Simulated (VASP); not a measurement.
Write the native input for VASP 6.6.1 that does the following.

```yaml
Task: relaxation of cell and atoms
Functional: PBE
Potentials_or_basis: VASP PAW PBE potentials, release 64 (Zr_sv, B)
Cutoff: 600 eV
k_mesh: 15 × 15 × 15
Occupations: gaussian, width 0.1 eV
Spin: no spin polarisation
Dipole_correction: no
Further_INCAR_settings: ALGO = Normal; EDIFF = 1e-06; IBRION = 2; EDIFFG = -0.01; NSW = 100; ISIF = 3
```

The structure of Zr2B lies in POSCAR:

```
Zr2B
1.0
    1.7144463061      0.9898360364      5.4140386341
   -1.7144463061      0.9898360364      5.4140386341
    0.0000000000     -1.9796720727      5.4140386341
Zr B
2 1
Direct
    0.2461528828      0.2461528828      0.2461528828
    0.4205868625      0.4205868625      0.4205868625
    0.9999602547      0.9999602547      0.9999602547
```

One way to write it, as run:

INCAR

```
PREC = Accurate
ENCUT = 600
EDIFF = 1E-6
ISMEAR = 0
SIGMA = 0.1
LREAL = False
LASPH = True
NELM = 100
ALGO = Normal
ISIF = 3
LWAVE = False
LCHARG = False
GGA = PE
IBRION = 2
NSW = 100
EDIFFG = -0.01
```

KPOINTS

```
regular mesh
0
Gamma
  15 15 15
```

Potentials or basis: VASP PAW PBE potentials, release 64 (Zr_sv, B).

Run with:

```bash
$ cat potpaw_PBE.64/Zr_sv/POTCAR potpaw_PBE.64/B/POTCAR > POTCAR
$ mpirun -np 1 vasp_std > vasp.out
```

It gave:

```json
{"Relaxed volume": "18.39 Å³/atom", "Relaxed cell": "a = 5.764 Å, b = 5.764 Å, c = 5.764 Å, α = 34.63°, β = 34.63°, γ = 34.63°", "Space group after relaxing (to 0.1 Å)": "R3m (No. 160)", "Energy gained by relaxing": "0.0 meV/atom", "Ionic steps": "5", "Pressure after relaxing": "0.0 GPa", "Largest force after relaxing": "0.005 eV/Å", "Band gap on the k mesh": "zero (an odd number of electrons rules out a gap without spin polarisation)"}
```

It took 19 min on 1 thread of Intel(R) Xeon(R) Platinum 8559C (Emerald Rapids), with other jobs on the host, peak memory 0.61 GiB.
